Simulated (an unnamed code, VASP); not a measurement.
## Two plane-wave programs on KCl

File INCAR:

```
SYSTEM = KCl
PREC = Accurate
ENCUT = 520
EDIFF = 1E-6
ISMEAR = 0
SIGMA = 0.05
LREAL = .FALSE.
LASPH = .TRUE.
NELM = 60
ALGO = Normal
ISIF = 2
LWAVE = .FALSE.
LCHARG = .FALSE.
GGA = PE
NBANDS = 24
```

Contents of KPOINTS:

```
regular mesh
0
G
  6 6 6
  0 0 0
```

Contents of POSCAR:

```
KCl
1.0
    0.0000000000     -3.1897839381     -3.1897839381
   -3.1897839381      0.0000000000     -3.1897839381
    3.1897839381      3.1897839381     -6.3795678762
K Cl
2 2
Direct
   -0.0852302916      0.1182880290     -0.0029348584
    0.6028394422      0.3758422541      0.4970651416
    0.7402893109      0.7532368964      0.7532368964
    0.2402893109      0.2532368964      0.2532368964
```

Input for the unnamed code:

```yaml
crystal:
  lattice:
    - [0.0, -3.1897839381, -3.1897839381]
    - [-3.1897839381, 0.0, -3.1897839381]
    - [3.1897839381, 3.1897839381, -6.3795678762]
  atoms:
    - { symbol: K, position: [-0.0852302916, 0.118288029, -0.0029348584] }
    - { symbol: K, position: [0.6028394422, 0.3758422541, 0.4970651416] }
    - { symbol: Cl, position: [0.7402893109, 0.7532368964, 0.7532368964] }
    - { symbol: Cl, position: [0.2402893109, 0.2532368964, 0.2532368964] }
basis:
  ecutwfc: 420
kpoints:
  mp_grid: { grid: [6, 6, 6] }
hamiltonian:
  xc: pbe
  pseudopotentials: { kind: paw }
scf:
  occupations: { method: gaussian, width: 0.05 }
output:
  forces: true
  stress: true
  eigenvalues: true
```

Change from the starting cell: mode 4 frozen in at -0.497 Å and mode 9 at -0.041 Å (largest displacements).

Alike in both runs: task single point; functional PBE; k mesh 6 × 6 × 6; occupations gaussian, width 0.05 eV; no spin polarisation.

|  | VASP | unnamed code |
| --- | --- | --- |
| version | VASP 6.6.1 | unnamed code |
| potentials or method | VASP PAW PBE potentials, release 64 (K_sv, Cl) | scalar-relativistic, plane waves, PAW |
| plane-wave cutoff (eV) | 520 | 420 |
| valence electrons in the cell | 32 | 32 |

The unnamed code gave:

- gap on the k mesh at the Fermi level (eV): 5.04
- least direct gap on the mesh (eV): 5.04
- pressure (GPa): 1.6
- traceless stress, the component that is largest in VASP (GPa): -1.57
- rms of the force components (eV/Å): 0.311

Problem. Which values does VASP return?

Solution. gap on the k mesh at the Fermi level (eV): 5.04; least direct gap on the mesh (eV): 5.04; pressure (GPa): 1.6; traceless stress, the component that is largest in VASP (GPa): -1.60; rms of the force components (eV/Å): 0.316.

Atom by atom the forces differ by 0.005 eV/Å (rms over components). The functional is the same, so the differences come from potentials, cutoffs and numerics.

Time and hardware:

- unnamed code: 45 s of wall time on 1 thread of an Arm Neoverse N1, started by `dft run input.yaml --threads 1 --pin off --max-ram 2048MiB --backend cpu --events-out ev --progress --plain --runs-dir out`.

Each run was timed once on a host shared with other jobs, which can slow it. A run may also have computed things that aren't shown. The unnamed code was a development build.
